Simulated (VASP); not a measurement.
Ta3H: relaxation of the atoms with PBE

System: Ta3H, a slab with vacuum.

```
CELL_PARAMETERS angstrom
2.87431 0.00000 0.00000
-0.95810 2.70993 0.00000
0.00000 0.00000 20.02669
ATOMIC_POSITIONS crystal
Ta 0.50000 0.50000 0.19973
Ta 0.00000 0.00000 0.31277
Ta 0.50000 0.50000 0.42577
H 0.50000 0.66667 0.51312
```

| Property | Result |
| --- | --- |
| Program | VASP 6.6.1 |
| Task | relaxation of the atoms |
| Functional | PBE |
| Potentials or basis | VASP PAW PBE potentials, release 64 (Ta_pv, H) |
| Cutoff | 520 eV |
| k mesh | 10 × 10 × 1 |
| Occupations | gaussian, width 0.1 eV |
| Spin | no spin polarisation |
| Dipole correction | yes |
| Atoms held fixed (from 0) | [0, 1, 2] |
| Further INCAR settings | ALGO = Fast; EDIFF = 1e-06; IBRION = 2; EDIFFG = -0.025; NSW = 36 |
| Atoms held along some axes (from 0) | atom 3 along a and b |

```
Band gap on the k mesh : zero (bands 17 and 18 overlap by 1.58 eV)
```

Final structure:
```
Ta H
1.0
     2.87431    0.00000    0.00000
    -0.95810    2.70993    0.00000
     0.00000    0.00000   20.02669
Ta H
3 1
Direct
  0.50000 0.50000 0.19973
  0.00000 0.00000 0.31277
  0.50000 0.50000 0.42577
  0.50000 0.66667 0.51312
```

Levels at points of the mesh, in eV from the Fermi level:
```
           k point  band 15  band 16  band 17  band 18  band 19  band 20
(0.00, 0.00, 0.00)    -0.79    -0.35     0.28     0.58     0.99     1.06
(0.50, 0.00, 0.00)    -1.39    -1.24     0.27     0.54     1.57     3.18
(0.00, 0.50, 0.00)    -1.44    -0.94     0.10     0.97     1.71     3.21
(0.50, 0.50, 0.00)    -1.25    -0.89     1.20     1.34     2.33     2.70
```

Run time: 8 min on 1 thread of Oxide Virtual Turin-like Processor, with other jobs on the host, peak memory 0.33 GiB.

Caveat: the relaxation stopped at its first step, so nothing moved; spin-orbit coupling is left out, which moves the levels of the heavy elements.
